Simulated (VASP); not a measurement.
# HfN (Fm-3m) in VASP: single point with LDA

Aim: the single point of HfN with LDA.

Everything below comes from runs of VASP 6.6.1. Logs are shortened: lines on timing, memory, paths and dates and some standing lists are left out, and cuts for length are marked.

## Step 1: The cell of the first run

The structure is cubic, space group Fm-3m (No. 225). The conventional cell has a = 4.468 Å, b = 4.468 Å, c = 4.468 Å, α = 90.00°, β = 90.00°, γ = 90.00°. Within 3.0 Å of Hf (site symmetry m-3m) lie 6 N at 2.23 Å. Within 3.0 Å of N (site symmetry m-3m) lie 6 Hf at 2.23 Å.

## Step 2: Single point, LDA

INCAR reads:

```
SYSTEM = HfN
PREC = Accurate
ENCUT = 600
EDIFF = 1E-6
ISMEAR = 0
SIGMA = 0.1
LREAL = .False.
LASPH = .True.
NELM = 120
ALGO = Normal
ISIF = 2
LWAVE = .False.
LCHARG = .True.
GGA = CA
LELF = .True.
LVHAR = .True.
NBANDS = 14
GGA_COMPAT = .False.
```

KPOINTS reads:

```
regular mesh
0
Gamma
  16 16 16
  0 0 0
```

POSCAR reads:

```
HfN
1.0
    0.0000000000      2.2341142262      2.2341142262
    2.2341142262      0.0000000000      2.2341142262
    2.2341142262      2.2341142262      0.0000000000
Hf N
1 1
Direct
    0.0000000000      0.0000000000      0.0000000000
    0.5000000000      0.5000000000      0.5000000000
```

Potentials or basis: VASP PAW LDA potentials, release 64 (Hf_pv, N).

Started as:

```console
cat potpaw_LDA.64/Hf_pv/POTCAR potpaw_LDA.64/N/POTCAR > POTCAR
mpirun -np 1 vasp_std > vasp.out
```

OUTCAR:

```text
SYSTEM = HfN
   PREC = Accurate
   ENCUT = 600
   EDIFF = 1E-6
   ISMEAR = 0
   LREAL = .False.
   LASPH = .True.
   NELM = 120
   ISIF = 2
   GGA = CA

 ion  position               nearest neighbor table
   1  0.000  0.000  0.000-   2 2.23   2 2.23   2 2.23   2 2.23   2 2.23   2 2.23
   2  0.500  0.500  0.500-   1 2.23   1 2.23   1 2.23   1 2.23   1 2.23   1 2.23

  LATTYP: Found a face centered cubic cell.
 ALAT       =     4.4682284524

  Lattice vectors:

 A1 = (   0.0000000000,   2.2341142262,   2.2341142262)
 A2 = (   2.2341142262,   0.0000000000,   2.2341142262)
 A3 = (   2.2341142262,   2.2341142262,   0.0000000000)

Analysis of symmetry for initial positions (statically):
=====================================================================
 Subroutine PRICEL returns:
 Original cell was already a primitive cell.

 Routine SETGRP: Setting up the symmetry group for a
 face centered cubic supercell.

 Subroutine GETGRP returns: Found 48 space group operations
 (whereof 48 operations were pure point group operations)
 out of a pool of 48 trial point group operations.

The static configuration has the point symmetry O_h .

Analysis of symmetry for dynamics (positions and initial velocities):
=====================================================================
 Subroutine PRICEL returns:
 Original cell was already a primitive cell.

 Routine SETGRP: Setting up the symmetry group for a
 face centered cubic supercell.

 Subroutine GETGRP returns: Found 48 space group operations
 (whereof 48 operations were pure point group operations)
 out of a pool of 48 trial point group operations.

The dynamic configuration has the point symmetry O_h .

 Subroutine INISYM returns: Found 48 space group operations
 (whereof 48 operations are pure point group operations),
 and found     1 'primitive' translations

----------------------------------------------------------------------------------------

                                     Primitive cell

  volume of cell :      22.3021

  direct lattice vectors                    reciprocal lattice vectors
     0.000000000  2.234114226  2.234114226    -0.223802344  0.223802344  0.223802344
     2.234114226  0.000000000  2.234114226     0.223802344 -0.223802344  0.223802344
     2.234114226  2.234114226  0.000000000     0.223802344  0.223802344 -0.223802344

  length of vectors
     3.159514639  3.159514639  3.159514639     0.387637030  0.387637030  0.387637030

  position of ions in fractional coordinates (direct lattice)
     0.000000000  0.000000000  0.000000000
     0.500000000  0.500000000  0.500000000

  ion indices of the primitive-cell ions
   primitive index   ion index
                 1           1
                 2           2

----------------------------------------------------------------------------------------

 KPOINTS: regular mesh

Automatic generation of k-mesh.
 Grid dimensions read from file:
 generate k-points for:   16   16   16

 Generating k-lattice:

  Cartesian coordinates                     Fractional coordinates (reciprocal lattice)
    -0.013987646  0.013987646  0.013987646     0.062500000  0.000000000  0.000000000
     0.013987646 -0.013987646  0.013987646     0.000000000  0.062500000  0.000000000
     0.013987646  0.013987646 -0.013987646     0.000000000  0.000000000  0.062500000

  Length of vectors
     0.024227314  0.024227314  0.024227314

  Shift w.r.t. Gamma in fractional coordinates (k-lattice)
     0.000000000  0.000000000  0.000000000

 Subroutine IBZKPT returns following result:
 ===========================================

 Found    145 irreducible k-points:

 Following reciprocal coordinates:
            Coordinates               Weight
  0.000000  0.000000  0.000000      1.000000
  0.062500  0.000000  0.000000      8.000000
  0.125000  0.000000  0.000000      8.000000
  0.187500  0.000000  0.000000      8.000000
  0.250000  0.000000  0.000000      8.000000
  0.312500  0.000000  0.000000      8.000000
[... 16 lines left out ...]
 -0.125000  0.062500  0.000000     24.000000
 -0.062500  0.062500  0.000000     12.000000
 [... further k-points ...]
   k-points           NKPTS =    145   k-points in BZ     NKDIM =    145   number of bands    NBANDS=     14
   number of dos      NEDOS =    301   number of ions     NIONS =      2
   total plane-waves  NPLWV =  21952
   dimension x,y,z NGX =    28 NGY =   28 NGZ =   28
   dimension x,y,z NGXF=    56 NGYF=   56 NGZF=   56
   ions per type =               1   1
   NGX,Y,Z   is equivalent  to a cutoff of  14.73, 14.73, 14.73 a.u.
   NGXF,Y,Z  is equivalent  to a cutoff of  29.47, 29.47, 29.47 a.u.
 SYSTEM =  HfN
   PREC   = accura    normal or accurate (medium, high low for compatibility)
   ISTART =      0    job   : 0-new  1-cont  2-samecut
   ICHARG =      2    charge: 1-file 2-atom 10-const
   ISPIN  =      1    spin polarized calculation?
   LNONCOLLINEAR =      F non collinear calculations
   LSORBIT =      F    spin-orbit coupling
   LASPH  =      T    aspherical Exc in radial PAW
   ENCUT  =  600.0 eV  44.10 Ry    6.64 a.u.   6.31  6.31  6.31*2*pi/ulx,y,z
   NELM   =    120;   NELMIN=  2; NELMDL= -5     # of ELM steps
   EDIFF  = 0.1E-05   stopping-criterion for ELM
   LREAL  =      F    real-space projection
   EDIFFG = 0.1E-04   stopping-criterion for IOM
   NSW    =      0    number of steps for IOM
   IBRION =     -1    ionic relax: 0-MD 1-quasi-New 2-CG
   NFREE  =      0    steps in history (QN), initial steepest desc. (CG)
   ISIF   =      2    stress and relaxation
   ISYM   =      2    0-nonsym 1-usesym 2-fastsym
   POTIM  = 0.5000    time-step for ionic-motion
   TEBEG  =    0.0;   TEEND  =   0.0 temperature during run
   PSTRESS=    0.0 pullay stress
   NELECT =      15.0000    total number of electrons
   NUPDOWN=      -1.0000    fix difference up-down
   EMIN   =  10.00;   EMAX   =-10.00  energy-range for DOS
   EFERMI =   0.00;   METHOD = LEGACY
   ISMEAR =     0;   SIGMA  =   0.10  broadening in eV -4-tet -1-fermi 0-gaus
   EFERMI_NEDOS =   21; number of points for ismear=-14 and -15
   IALGO  =     38    algorithm
   IMIX   =      4    mixing-type and parameters
     AMIX     =   0.40;   BMIX     =  1.00
     AMIX_MAG =   1.60;   BMIX_MAG =  1.00
  volume/ion in A,a.u.               =      11.15        75.25
  Fermi-wavevector in a.u.,A,eV,Ry     =   1.434355  2.710537 27.992262  2.057373
  Thomas-Fermi vector in A             =   2.553772
   LORBIT       =      0    0 simple, 1 ext, 2 COOP (PROOUT), +10 PAW based schemes
   GGA     = CA    functional components
   LHFCALC =     F    Hartree Fock is set to
   AEXX    =    0.0000 exact exchange contribution
   IVDW    =     0    specifies the selected vdW correction
   LEPSILON=     F    determine dielectric tensor
   LRPA    =     F    only Hartree local field effects (RPA)
 non-spin polarized calculation
 Gauss-broadening in eV      SIGMA  =   0.10
  energy-cutoff  :      600.00
  volume of cell :       22.30
 maximum number of plane-waves:       757
 NGX is ok and might be reduce to    28
   NGX = 13   NGY = 13   NGZ = 13

 number of electron      15.0000001 magnetization

 Free energy of the ion-electron system (eV)
  ---------------------------------------------------
  ext. energy  EPLUGINS =         0.00000000
  ---------------------------------------------------
  free energy    TOTEN  =       -23.87274632 eV

  energy without entropy =      -23.86968162  energy(sigma->0) =      -23.87121397

 E-fermi :   8.4923     XC(G=0): -13.1518

 val. band max:        8.4909109609   @ k =  -0.1250   0.0625   0.0000
 cond. band min:       8.5037679339   @ k =   0.3750   0.1250   0.0000
 fundamental gap:      0.0128569730
 Fermi energy:         8.4922855037

 k-point     1 :       0.0000    0.0000    0.0000
  band No.  band energies     occupation
      1     -22.3081      2.00000
      2     -22.3081      2.00000
      3     -22.3081      2.00000
      4      -8.9285      2.00000
      5       5.5127      2.00000
      6       5.5127      2.00000
      7       5.5127      2.00000
      8       8.0878      2.00000
      9       8.0878      2.00000
     10       8.0878      2.00000
     11      10.4880      0.00000
     12      10.4880      0.00000
     13      10.8158      0.00000
     14      18.2275      0.00000

 k-point     2 :       0.0625    0.0000    0.0000
  band No.  band energies     occupation
      1     -22.3553      2.00000
      2     -22.3118      2.00000
      3     -22.3118      2.00000
      4      -8.8287      2.00000
      5       5.1006      2.00000
      6       5.2577      2.00000
      7       5.2577      2.00000
      8       8.2173      1.99990
      9       8.2301      1.99979
     10       8.2301      1.99979
     11      10.8144      0.00000
     12      10.8144      0.00000
     13      11.0946      0.00000
     14      18.5466      0.00000

 k-point     3 :       0.1250    0.0000    0.0000
  band No.  band energies     occupation
      1     -22.4870      2.00000
      2     -22.3226      2.00000
      3     -22.3226      2.00000
      4      -8.5423      2.00000
      5       4.1755      2.00000
      6       4.6741      2.00000
      7       4.6741      2.00000
      8       8.4457      1.49032
      9       8.6006      0.12543
     10       8.6006      0.12543
     11      11.6574      0.00000
     12      11.6574      0.00000
     13      11.8105      0.00000
     14      19.4358      0.00000
[... 324 lines left out ...]
 k-point    23 :      -0.1250    0.0625    0.0000
  band No.  band energies     occupation
      1     -22.5631      2.00000
      2     -22.3625      2.00000
      3     -22.3163      2.00000
      4      -8.3389      2.00000
      5       3.5601      2.00000
      6       4.1755      2.00000
      7       4.6507      2.00000
      8       8.4909      1.01551
      9       8.5703      0.26972
     10       9.3413      0.00000
     11      11.2127      0.00000
     12      12.6228      0.00000
     13      12.6704      0.00000
     14      19.9974      0.00000

 k-point    24 :      -0.0625    0.0625    0.0000
  band No.  band energies     occupation
      1     -22.4205      2.00000
      2     -22.3359      2.00000
      3     -22.3099      2.00000
      4      -8.6688      2.00000
      5       4.4739      2.00000
      6       4.7981      2.00000
      7       5.1367      2.00000
      8       8.2684      1.99845
      9       8.2789      1.99745
     10       8.7410      0.00044
     11      10.7419      0.00000
     12      11.5911      0.00000
     13      11.6985      0.00000
     14      19.0531      0.00000

 [... further k-points ...]

------------------------ aborting loop because EDIFF is reached ----------------------------------------

  FORCE on cell =-STRESS in cart. coord.  units (eV):
  Direction    XX          YY          ZZ          XY          YZ          ZX
  --------------------------------------------------------------------------------------
  -------------------------------------------------------------------------------------
  Total       -0.1836472     -0.1836472     -0.1836472      0.0000000      0.0000000     -0.0000000
  in kB      -13.1931608    -13.1931608    -13.1931608      0.0000000      0.0000000     -0.0000000
  external PRESSURE =     -13.1931608 kB  Pullay stress =       0.0000000 kB

 VOLUME and BASIS-vectors are now :
 -----------------------------------------------------------------------------
  energy-cutoff  :      600.00
  volume of cell :       22.30
      direct lattice vectors                 reciprocal lattice vectors
     0.000000000  2.234114226  2.234114226    -0.223802344  0.223802344  0.223802344
     2.234114226  0.000000000  2.234114226     0.223802344 -0.223802344  0.223802344
     2.234114226  2.234114226  0.000000000     0.223802344  0.223802344 -0.223802344

 POSITION                                       TOTAL-FORCE (eV/Angst)
 -----------------------------------------------------------------------------------
      0.00000      0.00000      0.00000        -0.000000      0.000000     -0.000000
      2.23411      2.23411      2.23411         0.000000     -0.000000      0.000000
 -----------------------------------------------------------------------------------
    total drift:                                0.000000      0.000000      0.000000

  FREE ENERGIE OF THE ION-ELECTRON SYSTEM (eV)
  ---------------------------------------------------
  free  energy   TOTEN  =       -23.8727463181 eV

  energy  without entropy=      -23.8696816166  energy(sigma->0) =      -23.87121397
```

It took 56 s on 1 thread of Intel Xeon 8481C, shared host; peak memory 0.19 GiB.

Results:

```yaml
Free_energy: -23.8727 eV
Pressure: -1.3 GPa
Band_gap_on_the_k_mesh: zero (an odd number of electrons rules out a gap without spin polarisation)
```

Caveat: spin-orbit coupling is left out, which moves the levels of the heavy elements; an odd number of electrons without spin polarisation forces a metal; a magnetic or distorted state may lie lower.
